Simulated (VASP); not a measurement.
Set up this calculation in VASP 6.6.1, as the native input.

* Task: single point
* Functional: LDA
* Potentials or basis: VASP PAW LDA potentials, release 64 (Ba_sv, S)
* Cutoff: 500 eV
* k mesh: 6 × 6 × 2
* Occupations: gaussian, width 0.01 eV
* Spin: no spin polarisation
* Dipole correction: no
* Further INCAR settings: ALGO = Normal; EDIFF = 1e-06; NBANDS = 24

The structure of BaS lies in POSCAR:

```
BaS
1.0
    4.4421900034      0.0000000000      0.0000000000
   -2.2210950017      3.8470493913      0.0000000000
    0.0000000000      0.0000000000      7.7894608803
Ba S
2 2
Direct
    0.0000000000      0.0000000000      0.0000000000
    0.0000000000      0.0000000000      0.5000000000
    0.3333333333      0.6666666667      0.2500000000
    0.6666666667      0.3333333333      0.7500000000
```

One way to write it, as run:

INCAR

```
PREC = Accurate
ENCUT = 500
EDIFF = 1E-6
ISMEAR = 0
SIGMA = 0.01
LREAL = F
LASPH = T
NELM = 120
ALGO = Normal
ISIF = 2
LWAVE = F
LCHARG = F
NBANDS = 24
GGA_COMPAT = F
```

KPOINTS

```
Automatic mesh
0
Gamma
  6 6 2
```

Potentials or basis: VASP PAW LDA potentials, release 64 (Ba_sv, S).

Run with:

```bash
$ cat potpaw_LDA.64/Ba_sv/POTCAR potpaw_LDA.64/S/POTCAR > POTCAR
$ mpirun -np 1 vasp_std > vasp.out
```

It gave:

```json
{
 "Pressure": "-2.4 GPa",
 "Band gap on the k mesh": "2.11 eV"
}
```

Caveat: spin-orbit coupling is left out, which moves the levels of the heavy elements.

Wall time 69 s on 1 thread of Intel Xeon 8259CL (shared host), peak memory 0.17 GiB.
